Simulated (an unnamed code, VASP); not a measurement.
**GaN: VASP beside the unnamed code**

File INCAR:

```
ALGO = Normal ; EDIFF = 1E-6
ENCUT = 520 ; GGA = PE
ISIF = 2 ; ISMEAR = 0
LASPH = True ; LCHARG = False
LREAL = False ; LWAVE = False
NBANDS = 26 ; NELM = 80
PREC = Accurate ; SIGMA = 0.05
```

Contents of KPOINTS:

```
k-points
0
Gamma
  12 12 6
```

Contents of POSCAR:

```
GaN
1.0
    3.2184289119      0.0000000000      0.0000000000
   -1.6092144560      2.7872411979      0.0000000000
    0.0000000000      0.0000000000      5.2430304311
Ga N
2 2
Direct
    0.3333333333      0.6666666667      1.0325093301
    0.6666666667      0.3333333333      0.4657540433
    0.3333333333      0.6666666667      0.3788673326
    0.6666666667      0.3333333333      0.8728692940
```

Input for the unnamed code:

```yaml
crystal:
  lattice:
    - [3.2184289119, 0.0, 0.0]
    - [-1.609214456, 2.7872411979, 0.0]
    - [0.0, 0.0, 5.2430304311]
  atoms:
    - { symbol: Ga, position: [0.3333333333, 0.6666666667, 1.0325093301] }
    - { symbol: Ga, position: [0.6666666667, 0.3333333333, 0.4657540433] }
    - { symbol: "N", position: [0.3333333333, 0.6666666667, 0.3788673326] }
    - { symbol: "N", position: [0.6666666667, 0.3333333333, 0.872869294] }
basis:
  ecutwfc: 420
kpoints:
  mp_grid: { grid: [12, 12, 6] }
hamiltonian:
  xc: pbe
scf:
  occupations: { method: gaussian, width: 0.05 }
output:
  forces: true
  stress: true
  eigenvalues: true
  write_density: true
  write_potential: true
  elf: true
  volumetric_format: npy
```

Change from the starting cell: mode 6 (319.1 1/cm) frozen in, largest displacement +0.175 Å.

Alike in both runs: task single point; functional PBE; k mesh 12 × 12 × 6; occupations gaussian, width 0.05 eV; no spin polarisation.

|  | VASP | unnamed code |
| --- | --- | --- |
| version | VASP 6.6.1 | unnamed code |
| potentials or method | VASP PAW PBE potentials, release 64 (Ga_d, N), cutoff 520 eV | scalar-relativistic, plane waves, PAW |
| valence electrons in the cell | 36 | 36 |

The unnamed code gave:

```
gap on the k mesh at the Fermi level (eV)                     : 0.68
least direct gap on the mesh (eV)                             : 0.68
pressure (GPa)                                                : 3.9
traceless stress, the component that is largest in VASP (GPa) : 2.35
rms of the force components (eV/Å)                            : 1.976
```

Problem. Estimate VASP's values.

Solution. gap on the k mesh at the Fermi level (eV): 0.67; least direct gap on the mesh (eV): 0.67; pressure (GPa): 4.0; traceless stress, the component that is largest in VASP (GPa): 2.24; rms of the force components (eV/Å): 1.972.

Atom by atom the forces differ by 0.013 eV/Å (rms over components). The functional is the same, so the differences come from potentials, cutoffs and numerics.

Cost of the runs:

- unnamed code: 2 s of wall time on 2 threads of an AMD EPYC 9R45 (Zen 5), started by `dft run input.yaml --threads 2 --pin off --max-ram 5120MiB --backend cpu --events-out ev --progress --plain --runs-dir out`.

Each run was timed once on a shared host, so it is rough. A time includes anything else that the run computed. The unnamed code was a development build. These times show the scale of the cost.
